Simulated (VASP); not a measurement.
**NiO: single point with RPBE+U**

NiO:

```
Ni O
1.0
     0.00000    2.10057    2.10057
     2.10057    0.00000    2.10057
     2.10057    2.10057    0.00000
Ni O
1 1
Direct
  0.00000 0.00000 0.00000
  0.50000 0.50000 0.50000
```

- Program: VASP 6.6.1
- Task: single point
- Functional: RPBE
- Potentials or basis: VASP PAW PBE potentials, release 64 (Ni, O)
- Cutoff: 600 eV
- k mesh: 7 × 7 × 7
- Occupations: fermi-dirac, width 0.1 eV
- Spin: no spin polarisation
- Hubbard terms: Ni d U = 3.1 eV

```json
{"Pressure": "-3.2 GPa", "Band gap on the k mesh": "zero (band 8 reaches 8.71 eV, above the bottom of band 9 at 6.03 eV)"}
```

Levels at points of the mesh, in eV from the Fermi level:
```
           k point  band 4  band 5  band 6  band 7  band 8  band 9  band 10  band 11  band 12  band 13
(0.00, 0.00, 0.00)   -2.89   -2.71   -2.71   -2.71   -1.49   -1.49     1.86    18.16    18.46    18.46
```

Eigenvalues of the final occupation matrices:
```
    site  spin  trace               eigenvalues
site 1 d     1   4.22  0.66 0.66 0.97 0.97 0.97
site 1 d     2   4.22  0.66 0.66 0.97 0.97 0.97
```

It took 4.3 s on 1 thread of Intel(R) Xeon(R) 6975P-C (Granite Rapids) (shared host), peak memory 0.13 GiB.

Caveat: the k points lie up to 0.37 Å⁻¹ apart; the PAW data sets were made with another functional, which shifts forces and pressure a little; the run has no spin polarisation; U without spin polarisation on a metal has little footing. Spin polarisation is off, so any magnetic state and its effect on volume and gap are missing.
